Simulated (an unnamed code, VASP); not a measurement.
Pt: VASP beside the unnamed code

```
Pt
1.0
     1.48770    0.85892    7.18995
    -1.48770    0.85892    7.18995
     0.00000   -1.71784    7.18995
Pt
3
Direct
  0.00000 0.00000 0.00000
  0.22222 0.22222 0.22222
  0.77778 0.77778 0.77778
```

Alike in both runs: task relaxation of cell and atoms; functional PBEsol; k mesh 6 × 6 × 6; occupations gaussian, width 0.1 eV; no spin polarisation.

```csv
,VASP,unnamed code
version,VASP 6.6.1,unnamed code
potentials or method,"VASP PAW PBE potentials, release 64 (Pt), cutoff 600 eV","scalar-relativistic, plane waves, PAW"
valence electrons in the cell,30,54
```

```csv
,VASP,unnamed code,unnamed code less VASP
"gap on the k mesh at the Fermi level, each at its own relaxed structure (eV)",none,none,-
relaxed volume (Å³/atom),15.02,15.04,+0.020
relaxed length of the cell vector where the two differ most in proportion (Å),7.145,7.149,+0.0043
```

VASP's potentials were made for PBE, not for PBEsol. A gap of «none» marks a metal or a gap that the smearing closes. VASP's potentials hold 30 valence electrons a cell and the unnamed code's 54, so a difference there can come from the potentials and not from the codes.

The k mesh is coarse, so the values compare programs but aren't converged. Neither program's run includes spin-orbit coupling. Noted on VASP's run: the volume moved by over 15 %.
